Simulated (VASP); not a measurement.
Input of a VASP 6.6.1 run:

The input INCAR:

```
SYSTEM = Ti3AlB3
PREC = Accurate
ENCUT = 500
EDIFF = 1E-6
ISMEAR = 0
SIGMA = 0.2
LREAL = .FALSE.
LASPH = .TRUE.
NELM = 120
ALGO = Normal
ISIF = 2
LWAVE = .FALSE.
LCHARG = .TRUE.
GGA = PE
LELF = .TRUE.
LVHAR = .TRUE.
NBANDS = 33
GGA_COMPAT = .FALSE.
```

File KPOINTS:

```
regular mesh
0
G
  5 5 2
  0 0 0
```

File POSCAR:

```
Ti3AlB3
1.0
    3.1790452270      0.0000000000      0.0000000000
    0.0000000000      3.1790452270      0.0000000000
    0.0000000000      0.0000000000      8.7055759528
Ti Al B
3 1 3
Direct
    0.5000000000      0.5000000000      0.2584981445
    0.5000000000      0.5000000000      0.7415018555
    0.0000000000      0.0000000000      0.0000000000
    0.0000000000      0.0000000000      0.5000000000
    0.0000000000      0.0000000000      0.2615302486
    0.0000000000      0.0000000000      0.7384697514
    0.5000000000      0.5000000000      0.0000000000
```

Potentials or basis: VASP PAW PBE potentials, release 64 (Ti_sv, Al, B).

Launch:

```bash
$ cat potpaw_PBE.64/Ti_sv/POTCAR potpaw_PBE.64/Al/POTCAR potpaw_PBE.64/B/POTCAR > POTCAR
$ mpirun -np 1 vasp_std > vasp.out
```

Problem. What does it give for the largest force?

Solution. 0.003 eV/Å.

Problem. Estimate the pressure.

Solution. 0.0 GPa.

Problem. Estimate the band gap on the k mesh.

Solution. Zero (bands 24 and 25 overlap by 2.25 eV).

Forces in eV/Å, atoms in the order of the input:
```
Ti   0.000  0.000  0.001
Ti   0.000  0.000 -0.001
Ti   0.000  0.000  0.000
Al   0.000  0.000  0.000
B    0.000  0.000  0.003
B    0.000  0.000 -0.003
B    0.000  0.000  0.000
```

Caveat: the k points lie up to 0.40 Å⁻¹ apart, too coarse for converged energies and pressures of a metal.

Time and hardware: the PBE single point behind this (7 atoms in its input) needed 28 s of wall time on one MPI rank of Intel Xeon Platinum 8375C (Ice Lake). The host was shared, so the time is rough.
